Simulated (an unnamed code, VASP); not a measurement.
## One calculation of WSO, two programs

The input INCAR:

```
PREC = Accurate
ENCUT = 520
EDIFF = 1E-6
ISMEAR = -1
SIGMA = 0.02
LREAL = F
LASPH = T
NELM = 60
ALGO = Normal
ISIF = 2
LWAVE = F
LCHARG = F
LDIPOL = T
IDIPOL = 3
DIPOL = 0.5 0.5 0.298
GGA = PE
NBANDS = 20
```

File KPOINTS:

```
Automatic mesh
0
Gamma
  12 12 1
```

POSCAR

```
WSO
1.0
    2.9920685194      0.0000000000      0.0000000000
   -1.4960342597      2.6171194212      0.0000000000
    0.0000000000      0.0000000000     30.2124244000
W O S
1 1 1
Direct
    0.3336242868      0.6672485736      0.3030699131
    0.6663909770      0.3327819540      0.3411082729
    0.6666514028      0.3333028057      0.2494938889
```

Input for the unnamed code:

```yaml
crystal:
  lattice:
    - [2.9920685194, 0.0, 0.0]
    - [-1.4960342597, 2.6171194212, 0.0]
    - [0.0, 0.0, 30.2124244]
  atoms:
    - { symbol: W, position: [0.3336242868, 0.6672485736, 0.3030699131] }
    - { symbol: O, position: [0.666390977, 0.332781954, 0.3411082729] }
    - { symbol: S, position: [0.6666514028, 0.3333028057, 0.2494938889] }
  periodic: [true, true, false]
kpoints:
  mp_grid: { grid: [12, 12, 1] }
  band_path:
    path:
      - [0.0, 0.0, 0.0]
      - [0.5, 0.0, 0.0]
      - [0.3333333333, 0.3333333333, 0.0]
      - [0.05, 0.0, 0.0]
      - [0.330729, 0.333333, 0.0]
    npoints: 1
hamiltonian:
  xc: pbe
scf:
  occupations: { method: fermi_dirac, width: 0.02 }
  n_extra_bands: 4
output:
  forces: true
  stress: true
  eigenvalues: true
  write_density: true
  write_potential: true
  elf: true
  volumetric_format: npy
```

Change from the starting cell: uniaxial_y strain +1.0%.

Alike in both runs: task single point; functional PBE; k mesh 12 × 12 × 1; occupations fermi-dirac, width 0.02 eV; no spin polarisation.

|  | VASP | unnamed code |
| --- | --- | --- |
| version | VASP 6.6.1 | unnamed code |
| potentials or method | VASP PAW PBE potentials, release 64 (W_sv, O, S) | plane waves, PAW |
| plane-wave cutoff (eV) | 520 | 420 |
| valence electrons in the cell | 26 | 26 |

```tsv
	VASP	unnamed code	unnamed code less VASP
gap on the k mesh at the Fermi level (eV)	1.43	1.43	+0.003
rms of the force components (eV/Å)	0.215	0.171	-0.0440
```

Atom by atom the forces differ by 0.068 eV/Å (rms over components). The functional is the same, so the differences come from potentials, cutoffs and numerics. The unnamed code's warnings: xc potential rough in thin density.

Neither program's run includes spin-orbit coupling.

How long it took:

- unnamed code: 8.3 s of wall time on 4 threads of an Arm Neoverse V1, started by `dft run input.yaml --threads 4 --pin off --max-ram 5529MiB --backend cpu --events-out ev --progress --plain --runs-dir out`.

Each run was timed once on a shared host, so it is rough. A run may also have computed things that aren't shown. The unnamed code was a development build. These times show the scale of the cost.
